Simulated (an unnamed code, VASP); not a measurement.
# AlAs: VASP beside the unnamed code

```
As Al
1.0
     0.00000    2.83040    2.83040
     2.83040    0.00000    2.83040
     2.83040    2.83040    0.00000
As Al
1 1
Direct
  0.75000 0.75000 0.75000
  0.00000 0.00000 0.00000
```

Alike in both runs: task single point; functional PBE; k mesh 6 × 6 × 6; occupations fermi-dirac, width 0.03 eV; no spin polarisation.

|  | VASP | unnamed code |
| --- | --- | --- |
| version | VASP 6.6.1 | unnamed code |
| potentials or method | VASP PAW PBE potentials, release 64 (As, Al), cutoff 500 eV | all-electron LAPW, scalar-relativistic |

```tsv
	VASP	unnamed code	unnamed code less VASP
gap on the k mesh at the Fermi level (eV)	1.43	1.44	+0.009
least direct gap on the mesh (eV)	2.06	2.05	-0.008
pressure (GPa)	2.8	2.6	-0.20
```

The unnamed code ran all-electron here, and VASP with PAW potentials.

Time and hardware:

|  | VASP | unnamed code |
| --- | --- | --- |
| wall time | not given | 11 s |
| run on | 1 core | 1 thread |
| processor | AMD EPYC 7R43 (Zen 3) | Intel Xeon at 2.5 GHz (Skylake/Cascade Lake) |
| launch command | `mpirun -np 1 vasp_std > vasp.out` | `dft run input.yaml --threads 1 --pin off --max-ram 3072MiB --backend cpu --events-out ev --progress --plain --runs-dir out` |

Each run was timed once on a host shared with other jobs, which can slow it. A time includes anything else that the run computed. The unnamed code was a development build.
